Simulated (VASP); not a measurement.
Set up this calculation in VASP 6.6.1, as the native input.

| Property | Result |
| --- | --- |
| Task | single point |
| Functional | PBE |
| Potentials or basis | VASP PAW PBE potentials, release 64 (Ra_sv, Si) |
| Cutoff | 500 eV |
| k mesh | 8 × 8 × 8 |
| Occupations | gaussian, width 0.05 eV |
| Spin | no spin polarisation |
| Dipole correction | no |
| Further INCAR settings | ALGO = Normal; EDIFF = 1e-06; NBANDS = 14 |

The structure of RaSi lies in POSCAR:

```
RaSi
1.0
    4.1224972519      0.0000000000      0.0000000000
    0.0000000000      4.1224972519      0.0000000000
    0.0000000000      0.0000000000      4.1224972519
Ra Si
1 1
Direct
    0.0000000000      0.0000000000      0.0000000000
    0.5000000000      0.5000000000      0.5000000000
```

One way to write it, as run:

INCAR

```
SYSTEM = RaSi
  ALGO = Normal
  EDIFF = 1E-6
  ENCUT = 500
  GGA = PE
  GGA_COMPAT = .FALSE.
  ISIF = 2
  ISMEAR = 0
  LASPH = .TRUE.
  LCHARG = .FALSE.
  LREAL = .FALSE.
  LWAVE = .FALSE.
  NBANDS = 14
  NELM = 120
  PREC = Accurate
  SIGMA = 0.05
```

KPOINTS

```
k-points
0
G
  8 8 8
  0 0 0
```

Potentials or basis: VASP PAW PBE potentials, release 64 (Ra_sv, Si).

Command:

```bash
$ cat potpaw_PBE.64/Ra_sv/POTCAR potpaw_PBE.64/Si/POTCAR > POTCAR
$ mpirun -np 1 vasp_std > vasp.out
```

It gave:

* Pressure: 0.0 GPa
* Band gap on the k mesh: zero (bands 7 and 8 overlap by 3.03 eV)

Caveat: spin-orbit coupling is left out, which moves the levels of the heavy elements.

Run time: 40 s on 1 thread of Intel Xeon 8259CL (shared host), peak memory 0.2 GiB.
